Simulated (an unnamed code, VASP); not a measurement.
## One calculation of Te2Mo, two programs

INCAR

```
PREC = Accurate ; ENCUT = 520
EDIFF = 1E-6 ; ISMEAR = 0
SIGMA = 0.05 ; LREAL = False
LASPH = True ; NELM = 100
ALGO = Normal ; ISIF = 2
LWAVE = False ; LCHARG = False
LDIPOL = True ; IDIPOL = 3
DIPOL = 0.5 0.5 0.402 ; GGA = PE
IVDW = 12 ; NBANDS = 35
```

File KPOINTS:

```
Automatic mesh
0
Gamma
  9 9 1
```

The input POSCAR:

```
Te2Mo
1.0
    3.5038818256      0.0000000000      0.0000000000
   -1.7519409128      3.0344506729      0.0000000000
    0.0000000000      0.0000000000     24.7677191314
Te Mo
4 2
Direct
    0.3333333333      0.6666666667      0.1816881069
    0.3333333333      0.6666666667      0.3284056769
    0.6666666667      0.6666666667      0.4757749191
    0.6666666667      0.6666666667      0.6224924891
    0.6666666667      0.3333333333      0.2550468919
    0.3333333333      1.0000000000      0.5491337041
```

Input for the unnamed code:

```yaml
crystal:
  lattice:
    - [3.5038818256, 0.0, 0.0]
    - [-1.7519409128, 3.0344506729, 0.0]
    - [0.0, 0.0, 24.7677191314]
  atoms:
    - { symbol: Te, position: [0.3333333333, 0.6666666667, 0.1816881069] }
    - { symbol: Mo, position: [0.6666666667, 0.3333333333, 0.2550468919] }
    - { symbol: Te, position: [0.3333333333, 0.6666666667, 0.3284056769] }
    - { symbol: Te, position: [0.6666666667, 0.6666666667, 0.4757749191] }
    - { symbol: Mo, position: [0.3333333333, 1.0, 0.5491337041] }
    - { symbol: Te, position: [0.6666666667, 0.6666666667, 0.6224924891] }
basis:
  ecutwfc: 420
kpoints:
  mp_grid: { grid: [9, 9, 1] }
hamiltonian:
  xc: pbe
  pseudopotentials: { kind: paw, paw: { folder: soft_1 } }
  dispersion: d3bj
scf:
  occupations: { method: gaussian, width: 0.05 }
output:
  forces: true
  eigenvalues: true
efield:
  axis: 3
  dipole_correction: true
  ramp_width: 0.04
```

Alike in both runs: task single point; functional PBE; dispersion D3(BJ); k mesh 9 × 9 × 1; occupations gaussian, width 0.05 eV; no spin polarisation.

```csv
,VASP,unnamed code
version,VASP 6.6.1,unnamed code
potentials or method,"VASP PAW PBE potentials, release 64 (Te, Mo_sv)","scalar-relativistic, plane waves, PAW"
plane-wave cutoff (eV),520,420
valence electrons in the cell,52,92
```

|  | VASP | unnamed code | unnamed code less VASP |
| --- | --- | --- | --- |
| gap on the k mesh at the Fermi level (eV) | 1.10 | 1.10 | -0.004 |
| least direct gap on the mesh (eV) | 1.16 | 1.16 | +0.001 |
| rms of the force components (eV/Å) | 0.023 | 0.023 | 0.0000 |

VASP's potentials hold 52 valence electrons a cell and the unnamed code's 92, so a difference there can come from the potentials and not from the codes.

Spin-orbit coupling is off throughout.

How long it took:

- unnamed code: 69 s of wall time on 2 threads of an Arm Neoverse N1, started by `dft run input.yaml --threads 2 --pin off --max-ram 6144MiB --backend cpu --events-out ev --progress --plain --runs-dir out`.

Each time is that of a single run on a host shared with other jobs, which can slow it. A run may also have computed things that aren't shown. The unnamed code was a development build. These times show the scale of the cost.
